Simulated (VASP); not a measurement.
# ZnSe (F-43m) in VASP: settings compared, part 2 of 2

VASP 6.6.1. The steps go on from the part before.

## Step 5: Single point, LDA

Contents of INCAR:

```
SYSTEM = ZnSe
  PREC = Accurate
  ENCUT = 500
  EDIFF = 1E-6
  ISMEAR = 0
  SIGMA = 0.01
  LREAL = .FALSE.
  LASPH = .TRUE.
  NELM = 120
  ALGO = Normal
  ISIF = 2
  LWAVE = .FALSE.
  LCHARG = .FALSE.
  NBANDS = 16
  GGA_COMPAT = .FALSE.
```

Contents of KPOINTS:

```
Automatic mesh
0
G
  4 4 4
  0 0 0
```

Contents of POSCAR:

```
ZnSe
1.0
    0.0000000000      2.8324206817      2.8324206817
    2.8324206817      0.0000000000      2.8324206817
    2.8324206817      2.8324206817      0.0000000000
Zn Se
1 1
Direct
    0.0000000000      0.0000000000      0.0000000000
    0.2500000000      0.2500000000      0.2500000000
```

Potentials or basis: VASP PAW LDA potentials, release 64 (Zn, Se).

On the command line:

```bash
$ cat potpaw_LDA.64/Zn/POTCAR potpaw_LDA.64/Se/POTCAR > POTCAR
$ mpirun -np 1 vasp_std > vasp.out
```

Run time: 7.4 s. Hardware: 1 thread of Intel Xeon 8481C, shared host; peak memory 0.14 GiB.

Results (log left out):

* Free energy: -7.2774 eV
* Pressure: -2.7 GPa
* Band gap on the k mesh: 1.05 eV

Levels at points of the mesh, in eV from the valence-band top:
| k point | band 7 | band 8 | band 9 | band 10 | band 11 | band 12 |
| --- | --- | --- | --- | --- | --- | --- |
| (0.00, 0.00, 0.00) | 0.00 | 0.00 | 0.00 | 1.05 | 5.67 | 5.67 |
| (0.50, 0.00, 0.00) | -5.32 | -0.88 | -0.88 | 2.35 | 6.26 | 6.26 |
| (0.50, 0.50, 0.00) | -4.85 | -2.22 | -2.22 | 2.77 | 3.30 | 10.52 |

Caveat: the k points lie up to 0.48 Å⁻¹ apart.

## Step 6: Single point, HSE06

POSCAR is that of step 5.

Contents of INCAR.step1:

```
SYSTEM = ZnSe
  PREC = Accurate
  ENCUT = 400
  EDIFF = 1E-5
  ISMEAR = 0
  SIGMA = 0.01
  LREAL = .FALSE.
  LASPH = .TRUE.
  NELM = 120
  ALGO = Normal
  ISIF = 2
  LWAVE = .TRUE.
  LCHARG = .FALSE.
  NBANDS = 16
  GGA = PE
  GGA_COMPAT = .FALSE.
```

Contents of INCAR.step2:

```
SYSTEM = ZnSe
  PREC = Accurate
  ENCUT = 400
  EDIFF = 1E-6
  ISMEAR = 0
  SIGMA = 0.01
  LREAL = .FALSE.
  LASPH = .TRUE.
  NELM = 120
  ALGO = Normal
  ISIF = 2
  LWAVE = .FALSE.
  LCHARG = .FALSE.
  GGA = PE
  LHFCALC = .TRUE.
  HFSCREEN = 0.2079
  PRECFOCK = Normal
  NBANDS = 16
  ISTART = 1
  GGA_COMPAT = .FALSE.
```

Contents of KPOINTS:

```
regular mesh
0
G
  4 4 4
  0 0 0
```

Potentials or basis: VASP PAW PBE potentials, release 64 (Zn, Se).

On the command line:

```bash
$ cat potpaw_PBE.64/Zn/POTCAR potpaw_PBE.64/Se/POTCAR > POTCAR
$ cp INCAR.step1 INCAR
$ mpirun -np 1 vasp_std > vasp.out
$ cp INCAR.step2 INCAR
$ mpirun -np 1 vasp_std > vasp.out
```

OUTCAR:

```text
SYSTEM = ZnSe
   PREC = Accurate
   ENCUT = 400
   EDIFF = 1E-6
   ISMEAR = 0
   LREAL = .FALSE.
   LASPH = .TRUE.
   NELM = 120
   ISIF = 2
   GGA = PE
   LHFCALC = .TRUE.
   HFSCREEN = 0.2079
   PRECFOCK = Normal
   ISTART = 1

 ion  position               nearest neighbor table
   1  0.000  0.000  0.000-   2 2.45   2 2.45   2 2.45   2 2.45
   2  0.250  0.250  0.250-   1 2.45   1 2.45   1 2.45   1 2.45

  LATTYP: Found a face centered cubic cell.
 ALAT       =     5.6648413634

  Lattice vectors:

 A1 = (   0.0000000000,   2.8324206817,   2.8324206817)
 A2 = (   2.8324206817,   0.0000000000,   2.8324206817)
 A3 = (   2.8324206817,   2.8324206817,   0.0000000000)

Analysis of symmetry for initial positions (statically):
=====================================================================
 Subroutine PRICEL returns:
 Original cell was already a primitive cell.

 Routine SETGRP: Setting up the symmetry group for a
 face centered cubic supercell.

 Subroutine GETGRP returns: Found 24 space group operations
 (whereof 24 operations were pure point group operations)
 out of a pool of 48 trial point group operations.

The static configuration has the point symmetry T_d .

Analysis of symmetry for dynamics (positions and initial velocities):
=====================================================================
 Subroutine PRICEL returns:
 Original cell was already a primitive cell.

 Routine SETGRP: Setting up the symmetry group for a
 face centered cubic supercell.

 Subroutine GETGRP returns: Found 24 space group operations
 (whereof 24 operations were pure point group operations)
 out of a pool of 48 trial point group operations.

The dynamic configuration has the point symmetry T_d .

 Subroutine INISYM returns: Found 24 space group operations
 (whereof 24 operations are pure point group operations),
 and found     1 'primitive' translations

[... 101 lines left out ...]
   LORBIT       =      0    0 simple, 1 ext, 2 COOP (PROOUT), +10 PAW based schemes
   GGA     = PE    functional components
   LHFCALC =     T    Hartree Fock is set to
   PRECFOCK=normal    Normal, Fast or Accurate (Low or Medium for compatibility)
   ENCUT4O =  -1.0   cutoff for four orbital integrals eV
   NKREDX  =     1    reduce k-point grid by
   NKREDY  =     1    reduce k-point grid by
   NKREDZ  =     1    reduce k-point grid by
   AEXX    =    0.2500 exact exchange contribution
   HFSCREEN=    0.2079 screening length (either q_TF or 0.3 A-1)
   HFSCREENC=   0.2079 screening length for correlation (either q_TF or 0.3 A-1)
   ENCUTFOCK=  -1.0 apply spherical cutoff to Coloumb kernel
   IVDW    =     0    specifies the selected vdW correction
   LEPSILON=     F    determine dielectric tensor
   LRPA    =     F    only Hartree local field effects (RPA)
 non-spin polarized calculation
 Gauss-broadening in eV      SIGMA  =   0.01
  energy-cutoff  :      400.00
  volume of cell :       45.45
 maximum number of plane-waves:       869
 NGX is ok and might be reduce to    28
  NGX = 20; NGY = 20; NGZ = 20

 number of electron      18.0000014 magnetization

 Free energy of the ion-electron system (eV)
  ---------------------------------------------------
  ext. energy  EPLUGINS =         0.00000000
  ---------------------------------------------------
  free energy    TOTEN  =        -7.37231356 eV

  energy without entropy =       -7.37231356  energy(sigma->0) =       -7.37231356

 E-fermi :   1.0691     XC(G=0):  -7.7321

 val. band max:        0.9844300874   @ k =   0.0000   0.0000   0.0000
 cond. band min:       3.4173038646   @ k =   0.0000   0.0000   0.0000
 fundamental gap:      2.4328737772
 Fermi energy:         1.0691150976

 k-point     1 :       0.0000    0.0000    0.0000
  band No.  band energies     occupation
      1     -13.3849      2.00000
      2      -7.2051      2.00000
      3      -7.2051      2.00000
      4      -7.2051      2.00000
      5      -6.8747      2.00000
      6      -6.8747      2.00000
[... 129 lines left out ...]
      3      -7.0320      2.00000
      4      -6.9098      2.00000
      5      -6.8845      2.00000
      6      -6.5328      2.00000
[... 8 lines left out ...]
     15      16.2655      0.00000
     16      16.4449      0.00000

------------------------ aborting loop because EDIFF is reached ----------------------------------------

  FORCE on cell =-STRESS in cart. coord.  units (eV):
  Direction    XX          YY          ZZ          XY          YZ          ZX
  --------------------------------------------------------------------------------------
  -------------------------------------------------------------------------------------
  Total        0.3578867      0.3578867      0.3578867      0.0000000      0.0000000     -0.0000000
  in kB       12.6169066     12.6169066     12.6169066      0.0000000      0.0000000     -0.0000000
  external PRESSURE =      12.6169066 kB  Pullay stress =       0.0000000 kB

 VOLUME and BASIS-vectors are now :
 -----------------------------------------------------------------------------
  energy-cutoff  :      400.00
  volume of cell :       45.45
      direct lattice vectors                 reciprocal lattice vectors
     0.000000000  2.832420682  2.832420682    -0.176527450  0.176527450  0.176527450
     2.832420682  0.000000000  2.832420682     0.176527450 -0.176527450  0.176527450
     2.832420682  2.832420682  0.000000000     0.176527450  0.176527450 -0.176527450

 POSITION                                       TOTAL-FORCE (eV/Angst)
 -----------------------------------------------------------------------------------
      0.00000      0.00000      0.00000         0.000000      0.000000      0.000000
      1.41621      1.41621      1.41621        -0.000000     -0.000000     -0.000000
 -----------------------------------------------------------------------------------
    total drift:                                0.000213      0.000191      0.000128

  FREE ENERGIE OF THE ION-ELECTRON SYSTEM (eV)
  ---------------------------------------------------
  free  energy   TOTEN  =        -7.3723135613 eV

  energy  without entropy=       -7.3723135613  energy(sigma->0) =       -7.37231356
```

OUTCAR.step1:

```text
SYSTEM = ZnSe
   PREC = Accurate
   ENCUT = 400
   EDIFF = 1E-5
   ISMEAR = 0
   LREAL = .FALSE.
   LASPH = .TRUE.
[... 355 lines left out ...]
      0.00000      0.00000      0.00000        -0.000000      0.000000     -0.000000
      1.41621      1.41621      1.41621         0.000000     -0.000000      0.000000
 -----------------------------------------------------------------------------------
    total drift:                                0.000001      0.000001      0.000001

  FREE ENERGIE OF THE ION-ELECTRON SYSTEM (eV)
  ---------------------------------------------------
  free  energy   TOTEN  =        -5.9507014409 eV

  energy  without entropy=       -5.9507014409  energy(sigma->0) =       -5.95070144
```

Wall time 5.2 min (1 thread of Intel Xeon 8481C, shared host); peak memory 0.27 GiB.

Results:

```yaml
Free_energy: -7.3723 eV
Pressure: 1.3 GPa
Band_gap_on_the_k_mesh: 2.43 eV
```

Caveat: the k points lie up to 0.48 Å⁻¹ apart; the PAW data sets were made with another functional, which shifts forces and pressure a little.

## Step 7: The runs side by side

| level | potentials or basis | k mesh | cutoff (eV) | grid for exact exchange (PRECFOCK) | share of exact exchange | screening parameter | gap on the mesh (eV) | pressure (GPa) |
| --- | --- | --- | --- | --- | --- | --- | --- | --- |
| r2SCAN | VASP PAW PBE potentials, release 64 (Zn, Se) | 4 × 4 × 4 | 550 | - | - | - | 1.86 | 0.4 |
| PBE | VASP PAW PBE potentials, release 64 (Zn, Se) | 6 × 6 × 6 | 500 | - | - | - | 1.29 | 2.5 |
| PBE | VASP PAW PBE potentials, release 64 (Zn, Se) | 8 × 8 × 8 | 500 | - | - | - | 1.30 | 2.4 |
| LDA | VASP PAW LDA potentials, release 64 (Zn, Se) | 4 × 4 × 4 | 500 | - | - | - | 1.05 | -2.7 |
| HSE06 | VASP PAW PBE potentials, release 64 (Zn, Se) | 4 × 4 × 4 | 400 | Normal | 0.25 | 0.2079 1/Å | 2.43 | 1.3 |

Alike in all rows: task single point; no spin polarisation; cell as given; smearing gaussian 0.01 eV.

Caveats: some runs use coarse meshes; the PAW data sets were made with another functional, which shifts forces and pressure a little (at least some runs).

Total energies depend on the potentials used, so only differences within one code and one set of settings carry meaning.
